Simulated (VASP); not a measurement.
# Si (a cell with a defect) in VASP: notebook

Runs on Si (a cell with a defect). Level: PBEsol. Tasks: single point.

Program: VASP 6.6.1. These are calculated values, not measurements. Logs are shortened: lines on timing, memory, paths and dates and some standing lists are left out, and cuts for length are marked.

## 1. The cell of the first run

The cell holds a defect, 17 atoms: a = 7.679 Å, b = 7.679 Å, c = 7.679 Å, α = 60.00°, β = 60.00°, γ = 60.00°.

## 2. Single point, PBEsol

The input, INCAR:

```
PREC = Accurate ; ENCUT = 400
EDIFF = 1E-6 ; ISMEAR = 0
SIGMA = 0.05 ; LREAL = False
LASPH = True ; NELM = 120
ALGO = Normal ; ISIF = 2
LWAVE = False ; LCHARG = False
GGA = PS ; NBANDS = 48
GGA_COMPAT = False
```

The input, KPOINTS:

```
Automatic mesh
0
Gamma
  2 2 2
```

The input, POSCAR:

```
Si
1.0
    0.0000000000      5.4300000000      5.4300000000
    5.4300000000      0.0000000000      5.4300000000
    5.4300000000      5.4300000000      0.0000000000
Si
17
Direct
    0.0184808471     -0.0064348066     -0.0060659300
    0.1661397790      0.1068517495      0.1074195212
    0.0014842541     -0.0100590239      0.5012472376
    0.1227194291      0.1199041436      0.6225881215
    0.0015158379      0.5007861878     -0.0096031308
    0.1226367403      0.6222295580      0.1203697053
   -0.0082184162      0.4910990792      0.4915639042
    0.1159787293      0.6152739411      0.6157474217
    0.5245800184      0.0239684162      0.0243837017
    0.6516011050      0.1512563536      0.1514836096
    0.4940674033     -0.0064727440      0.5183569061
    0.6076414365      0.1068011050      0.6659506446
    0.4939751381      0.5181117864     -0.0061963168
    0.6075381215      0.6655511971      0.1072651934
    0.4906197974      0.5008024862      0.5012949355
    0.6205883057      0.6221945672      0.6224700737
    0.7887933702      0.2883499079      0.2886511971
```

Potentials or basis: VASP PAW PBE potentials, release 64 (Si).

Command:

```bash
> cat potpaw_PBE.64/Si/POTCAR > POTCAR
> mpirun -np 1 vasp_std > vasp.out
```

OUTCAR:

```text
PREC = Accurate
   ENCUT = 400
   EDIFF = 1E-6
   ISMEAR = 0
   LREAL = False
   LASPH = True
   NELM = 120
   ISIF = 2
   GGA = PS

 ion  position               nearest neighbor table
   1  0.018  0.994  0.994-   6 2.33   4 2.33  10 2.35   2 2.35
   2  0.166  0.107  0.107-   9 2.30   1 2.35  17 2.48   3 2.48   5 2.48
   3  0.001  0.990  0.501-   4 2.34   8 2.35  17 2.40   2 2.48  12 2.48
   4  0.123  0.120  0.623-   7 2.33   1 2.33  11 2.33   3 2.34
   5  0.002  0.501  0.990-   6 2.34   8 2.35  17 2.40   2 2.48  14 2.48
   6  0.123  0.622  0.120-   7 2.33   1 2.33  13 2.33   5 2.34
   7  0.992  0.491  0.492-   4 2.33  16 2.33   6 2.33   8 2.34
   8  0.116  0.615  0.616-   7 2.34  15 2.35   5 2.35   3 2.35
   9  0.525  0.024  0.024-  14 2.30  12 2.30   2 2.30  10 2.39
  10  0.652  0.151  0.151-  13 2.35  11 2.35   1 2.35   9 2.39  17 2.58
  11  0.494  0.994  0.518-  16 2.33   4 2.33  10 2.35  12 2.35
  12  0.608  0.107  0.666-   9 2.30  11 2.35  17 2.48   3 2.48  15 2.48
  13  0.494  0.518  0.994-  16 2.33   6 2.33  10 2.35  14 2.35
  14  0.608  0.666  0.107-   9 2.30  13 2.35  17 2.48   5 2.48  15 2.48
  15  0.491  0.501  0.501-  16 2.34   8 2.35  17 2.40  12 2.48  14 2.48
  16  0.621  0.622  0.622-   7 2.33  11 2.33  13 2.33  15 2.34
  17  0.789  0.288  0.289-  15 2.40   5 2.40   3 2.40  14 2.48  12 2.48   2 2.48  10 2.58

  LATTYP: Found a face centered cubic cell.
 ALAT       =    10.8600000000

  Lattice vectors:

 A1 = (   0.0000000000,   5.4300000000,   5.4300000000)
 A2 = (   5.4300000000,   0.0000000000,   5.4300000000)
 A3 = (   5.4300000000,   5.4300000000,   0.0000000000)

Analysis of symmetry for initial positions (statically):
=====================================================================
 Subroutine PRICEL returns:
 Original cell was already a primitive cell.

 Routine SETGRP: Setting up the symmetry group for a
 face centered cubic supercell.

 Subroutine GETGRP returns: Found  1 space group operations
 (whereof  1 operations were pure point group operations)
 out of a pool of 48 trial point group operations.

The static configuration has the point symmetry C_1 .

Analysis of symmetry for dynamics (positions and initial velocities):
=====================================================================
 Subroutine PRICEL returns:
 Original cell was already a primitive cell.

 Routine SETGRP: Setting up the symmetry group for a
 face centered cubic supercell.

 Subroutine GETGRP returns: Found  1 space group operations
 (whereof  1 operations were pure point group operations)
 out of a pool of 48 trial point group operations.

The dynamic configuration has the point symmetry C_1 .

 Subroutine INISYM returns: Found  1 space group operations
 (whereof  1 operations are pure point group operations),
 and found     1 'primitive' translations

----------------------------------------------------------------------------------------

                                     Primitive cell

  volume of cell :     320.2060

  direct lattice vectors                    reciprocal lattice vectors
     0.000000000  5.430000000  5.430000000    -0.092081031  0.092081031  0.092081031
     5.430000000  0.000000000  5.430000000     0.092081031 -0.092081031  0.092081031
     5.430000000  5.430000000  0.000000000     0.092081031  0.092081031 -0.092081031

  length of vectors
     7.679179644  7.679179644  7.679179644     0.159489025  0.159489025  0.159489025

  position of ions in fractional coordinates (direct lattice)
     0.018480847  0.993565193  0.993934070
     0.166139779  0.106851750  0.107419521
     0.001484254  0.989940976  0.501247238
     0.122719429  0.119904144  0.622588122
     0.001515838  0.500786188  0.990396869
     0.122636740  0.622229558  0.120369705
[... 9 lines left out ...]
     0.620588306  0.622194567  0.622470074
     0.788793370  0.288349908  0.288651197

  ion indices of the primitive-cell ions
   primitive index   ion index
                 1           1
                 2           2
                 3           3
                 4           4
                 5           5
                 6           6
[... 9 lines left out ...]
                16          16
                17          17

----------------------------------------------------------------------------------------

 KPOINTS: Automatic mesh

Automatic generation of k-mesh.
 Grid dimensions read from file:
 generate k-points for:    2    2    2

 Generating k-lattice:

  Cartesian coordinates                     Fractional coordinates (reciprocal lattice)
    -0.046040516  0.046040516  0.046040516     0.500000000  0.000000000  0.000000000
     0.046040516 -0.046040516  0.046040516     0.000000000  0.500000000  0.000000000
     0.046040516  0.046040516 -0.046040516     0.000000000  0.000000000  0.500000000

  Length of vectors
     0.079744512  0.079744512  0.079744512

  Shift w.r.t. Gamma in fractional coordinates (k-lattice)
     0.000000000  0.000000000  0.000000000

 Subroutine IBZKPT returns following result:
 ===========================================

 Found      8 irreducible k-points:

 Following reciprocal coordinates:
            Coordinates               Weight
  0.000000  0.000000  0.000000      1.000000
  0.500000  0.000000  0.000000      1.000000
  0.000000  0.500000  0.000000      1.000000
  0.000000  0.000000  0.500000      1.000000
  0.500000  0.500000  0.500000      1.000000
  0.500000  0.500000  0.000000      1.000000
  0.000000  0.500000  0.500000      1.000000
  0.500000  0.000000  0.500000      1.000000
   k-points           NKPTS =      8   k-points in BZ     NKDIM =      8   number of bands    NBANDS=     48
   number of dos      NEDOS =    301   number of ions     NIONS =     17
   total plane-waves  NPLWV = 125000
   dimension x,y,z NGX =    50 NGY =   50 NGZ =   50
   dimension x,y,z NGXF=   100 NGYF=  100 NGZF=  100
   ions per type =              17
   NGX,Y,Z   is equivalent  to a cutoff of  10.82, 10.82, 10.82 a.u.
   NGXF,Y,Z  is equivalent  to a cutoff of  21.65, 21.65, 21.65 a.u.
 SYSTEM =  unknown system
   PREC   = accura    normal or accurate (medium, high low for compatibility)
   ISTART =      0    job   : 0-new  1-cont  2-samecut
   ICHARG =      2    charge: 1-file 2-atom 10-const
   ISPIN  =      1    spin polarized calculation?
   LNONCOLLINEAR =      F non collinear calculations
   LSORBIT =      F    spin-orbit coupling
   LASPH  =      T    aspherical Exc in radial PAW
   ENCUT  =  400.0 eV  29.40 Ry    5.42 a.u.  12.52 12.52 12.52*2*pi/ulx,y,z
   NELM   =    120;   NELMIN=  2; NELMDL= -5     # of ELM steps
   EDIFF  = 0.1E-05   stopping-criterion for ELM
   LREAL  =      F    real-space projection
   EDIFFG = 0.1E-04   stopping-criterion for IOM
   NSW    =      0    number of steps for IOM
   IBRION =     -1    ionic relax: 0-MD 1-quasi-New 2-CG
   NFREE  =      0    steps in history (QN), initial steepest desc. (CG)
   ISIF   =      2    stress and relaxation
   ISYM   =      2    0-nonsym 1-usesym 2-fastsym
   POTIM  = 0.5000    time-step for ionic-motion
   TEBEG  =    0.0;   TEEND  =   0.0 temperature during run
   PSTRESS=    0.0 pullay stress
   NELECT =      68.0000    total number of electrons
   NUPDOWN=      -1.0000    fix difference up-down
   EMIN   =  10.00;   EMAX   =-10.00  energy-range for DOS
   EFERMI =   0.00;   METHOD = LEGACY
   ISMEAR =     0;   SIGMA  =   0.05  broadening in eV -4-tet -1-fermi 0-gaus
   EFERMI_NEDOS =   21; number of points for ismear=-14 and -15
   IALGO  =     38    algorithm
   IMIX   =      4    mixing-type and parameters
     AMIX     =   0.40;   BMIX     =  1.00
     AMIX_MAG =   1.60;   BMIX_MAG =  1.00
  volume/ion in A,a.u.               =      18.84       127.11
  Fermi-wavevector in a.u.,A,eV,Ry     =   0.976715  1.845724 12.979587  0.953973
  Thomas-Fermi vector in A             =   2.107356
   LORBIT       =      0    0 simple, 1 ext, 2 COOP (PROOUT), +10 PAW based schemes
   GGA     = PS    functional components
   LHFCALC =     F    Hartree Fock is set to
   AEXX    =    0.0000 exact exchange contribution
   IVDW    =     0    specifies the selected vdW correction
   LEPSILON=     F    determine dielectric tensor
   LRPA    =     F    only Hartree local field effects (RPA)
 non-spin polarized calculation
 Gauss-broadening in eV      SIGMA  =   0.05
  energy-cutoff  :      400.00
  volume of cell :      320.21
 maximum number of plane-waves:      5817
   NGX = 25   NGY = 25   NGZ = 25

 number of electron      68.0000000 magnetization

 Free energy of the ion-electron system (eV)
  ---------------------------------------------------
  ext. energy  EPLUGINS =         0.00000000
  ---------------------------------------------------
  free energy    TOTEN  =       -93.66485448 eV

  energy without entropy =      -93.65431803  energy(sigma->0) =      -93.65958626

 E-fermi :   6.6764     XC(G=0):  -9.8256

 val. band max:        6.6024409116   @ k =   0.0000   0.0000   0.0000
 cond. band min:       6.6904719174   @ k =   0.5000   0.0000   0.5000
 fundamental gap:      0.0880310058
 Fermi energy:         6.6763821012

 k-point     1 :       0.0000    0.0000    0.0000
  band No.  band energies     occupation
      1      -6.2983      2.00000
      2      -3.9097      2.00000
      3      -3.6386      2.00000
      4      -3.6385      2.00000
      5      -3.4577      2.00000
      6      -2.8078      2.00000
[... 38 lines left out ...]
     45       8.3194      0.00000
     46       8.8027      0.00000

 k-point     2 :       0.5000    0.0000    0.0000
  band No.  band energies     occupation
      1      -5.8339      2.00000
      2      -5.0471      2.00000
      3      -3.6684      2.00000
      4      -3.4384      2.00000
      5      -3.2596      2.00000
      6      -3.0642      2.00000
[... 286 lines left out ...]
 k-point     8 :       0.5000    0.0000    0.5000
  band No.  band energies     occupation
      1      -5.7010      2.00000
      2      -4.7714      2.00000
      3      -4.0943      2.00000
      4      -3.8973      2.00000
      5      -3.8522      2.00000
      6      -3.6979      2.00000
[... 38 lines left out ...]
     45      10.1823      0.00000
     46      10.2905      0.00000
 [bands above 46 left out]

------------------------ aborting loop because EDIFF is reached ----------------------------------------

  FORCE on cell =-STRESS in cart. coord.  units (eV):
  Direction    XX          YY          ZZ          XY          YZ          ZX
  --------------------------------------------------------------------------------------
  -------------------------------------------------------------------------------------
  Total        4.8585285      4.8474731      4.8549574     -0.9209112     -0.9195011     -0.9236253
  in kB       24.3100501     24.2547332     24.2921817     -4.6078555     -4.6007998     -4.6214360
  external PRESSURE =      24.2856550 kB  Pullay stress =       0.0000000 kB

 VOLUME and BASIS-vectors are now :
 -----------------------------------------------------------------------------
  energy-cutoff  :      400.00
  volume of cell :      320.21
      direct lattice vectors                 reciprocal lattice vectors
     0.000000000  5.430000000  5.430000000    -0.092081031  0.092081031  0.092081031
     5.430000000  0.000000000  5.430000000     0.092081031 -0.092081031  0.092081031
     5.430000000  5.430000000  0.000000000     0.092081031  0.092081031 -0.092081031

 POSITION                                       TOTAL-FORCE (eV/Angst)
 -----------------------------------------------------------------------------------
     10.79212      5.49741      5.49541        -0.007831     -0.001645     -0.002180
      1.16349      1.48543      1.48234         0.001665     -0.005919     -0.004421
      8.09715      2.72983      5.38344         0.002400      0.003411      0.001919
      4.03173      4.04702      1.31745         0.001809     -0.004531      0.002459
      8.09712      5.38609      2.72750         0.003204      0.001836      0.003571
      4.03231      1.31952      4.04462         0.000827      0.002593     -0.004305
[... 9 lines left out ...]
      6.75853      6.74981      6.74831        -0.004181      0.002085      0.000955
      3.13312      5.85052      5.84889         0.002143      0.004383      0.002898
 -----------------------------------------------------------------------------------
    total drift:                                0.000021     -0.000023      0.000005

  FREE ENERGIE OF THE ION-ELECTRON SYSTEM (eV)
  ---------------------------------------------------
  free  energy   TOTEN  =       -93.6648544817 eV

  energy  without entropy=      -93.6543180283  energy(sigma->0) =      -93.65958626
```

Wall time 1.8 min (1 thread of Intel Xeon 8481C, shared host); peak memory 0.34 GiB.

Results:

| Item | Value |
| --- | --- |
| Free energy | -93.6649 eV |
| Pressure | 2.4 GPa |
| Largest force | 0.017 eV/Å |
| Band gap on the k mesh | zero (bands 34 and 35 overlap by 0.09 eV) |

Forces in eV/Å, atoms in the order of the input:
```
Si  -0.008 -0.002 -0.002
Si   0.002 -0.006 -0.004
Si   0.002  0.003  0.002
Si   0.002 -0.005  0.002
Si   0.003  0.002  0.004
Si   0.001  0.003 -0.004
Si  -0.001 -0.002 -0.001
Si   0.001  0.000  0.001
Si   0.010  0.010  0.010
Si  -0.002  0.001 -0.001
Si  -0.002 -0.001 -0.007
Si  -0.004 -0.007  0.001
Si   0.000 -0.006  0.000
Si  -0.006  0.000 -0.006
Si   0.004  0.002  0.003
Si  -0.004  0.002  0.001
Si   0.002  0.004  0.003
```

Caveat: the k points lie up to 0.50 Å⁻¹ apart; the PAW data sets were made with another functional, which shifts forces and pressure a little.

## 3. Single point, PBEsol

The input, INCAR:

```
  ALGO = Normal
  EDIFF = 1E-6
  ENCUT = 400
  GGA = PS
  GGA_COMPAT = False
  ISIF = 2
  ISMEAR = 0
  LASPH = True
  LCHARG = False
  LREAL = False
  LWAVE = False
  NBANDS = 48
  NELM = 120
  PREC = Accurate
  SIGMA = 0.05
```

The input, KPOINTS:

```
k-points
0
Gamma
  2 2 2
```

The input, POSCAR:

```
Si
1.0
    0.0000000000      5.4300000000      5.4300000000
    5.4300000000      0.0000000000      5.4300000000
    5.4300000000      5.4300000000      0.0000000000
Si
17
Direct
   -0.0046112339     -0.0005117864     -0.0002412523
    0.0857491713      0.1404734807      0.1407429098
   -0.0045573665     -0.0006205341      0.5130969613
    0.1347321363      0.1172019337      0.6278765193
   -0.0045571823      0.5128273481     -0.0003505525
    0.1347326888      0.6276059853      0.1174720994
    0.0351134438      0.4906502762      0.4909204420
    0.1347772560      0.6275280847      0.6277980663
    0.4578087477      0.0163997238      0.0166674954
    0.6170368324      0.1208661142      0.1211373849
    0.5066030387     -0.0152698895      0.5080337937
    0.6170534991      0.1207034070      0.6485639963
    0.5066032228      0.5077639963     -0.0150004604
    0.6170537753      0.6482961326      0.1209723757
    0.5065777164      0.5078300184      0.5080998158
    0.6608991713      0.6153448435      0.6156142726
    0.6882238490      0.2730135359      0.2732802026
```

Potentials or basis: VASP PAW PBE potentials, release 64 (Si).

Command:

```bash
> cat potpaw_PBE.64/Si/POTCAR > POTCAR
> mpirun -np 1 vasp_std > vasp.out
```

Run time: 78 s. Hardware: 1 thread of Intel Xeon 8481C, shared host; peak memory 0.34 GiB.

The run converged. Its results:

| Item | Value |
| --- | --- |
| Free energy | -93.7703 eV |
| Pressure | 3.1 GPa |
| Largest force | 0.413 eV/Å |
| Band gap on the k mesh | zero (bands 34 and 35 overlap by 0.14 eV) |

Forces in eV/Å, atoms in the order of the input:
```
Si   0.007  0.003  0.003
Si  -0.037  0.038  0.038
Si  -0.003 -0.010  0.004
Si   0.028 -0.029 -0.002
Si  -0.003  0.004 -0.010
Si   0.028 -0.002 -0.029
Si   0.077 -0.080 -0.080
Si   0.004 -0.029 -0.029
Si  -0.023  0.026  0.026
Si   0.026 -0.007 -0.007
Si   0.036 -0.033  0.012
Si   0.008 -0.026 -0.005
Si   0.036  0.012 -0.033
Si   0.008 -0.005 -0.026
Si  -0.018 -0.034 -0.034
Si   0.068 -0.066 -0.066
Si  -0.241  0.237  0.237
```

Stress tensor (GPa, compression positive):
```
 3.07  0.38  0.38
 0.38  3.06 -0.39
 0.38 -0.39  3.06
```

Levels at points of the mesh, in eV from the Fermi level:
| k point | band 31 | band 32 | band 33 | band 34 | band 35 | band 36 | band 37 | band 38 |
| --- | --- | --- | --- | --- | --- | --- | --- | --- |
| (0.00, 0.00, 0.00) | -0.88 | -0.69 | -0.69 | -0.38 | -0.12 | -0.12 | 0.09 | 0.09 |
| (0.50, 0.00, 0.00) | -1.46 | -1.29 | -1.29 | -0.30 | 0.40 | 0.40 | 1.08 | 1.08 |
| (0.00, 0.50, 0.00) | -1.37 | -1.35 | -1.14 | -0.21 | 0.26 | 0.79 | 0.79 | 0.90 |
| (0.50, 0.50, 0.50) | -1.37 | -1.35 | -1.14 | -0.20 | 0.26 | 0.79 | 0.79 | 0.90 |
| (0.50, 0.50, 0.00) | -1.90 | -1.74 | -0.86 | 0.02 | 0.56 | 1.15 | 1.25 | 1.27 |
| (0.00, 0.50, 0.50) | -1.90 | -1.75 | -0.86 | 0.02 | 0.56 | 1.15 | 1.25 | 1.27 |

Caveat: the k points lie up to 0.50 Å⁻¹ apart; the PAW data sets were made with another functional, which shifts forces and pressure a little.

The gap in the log of VASP goes by the Fermi energy; the results here count the filled bands.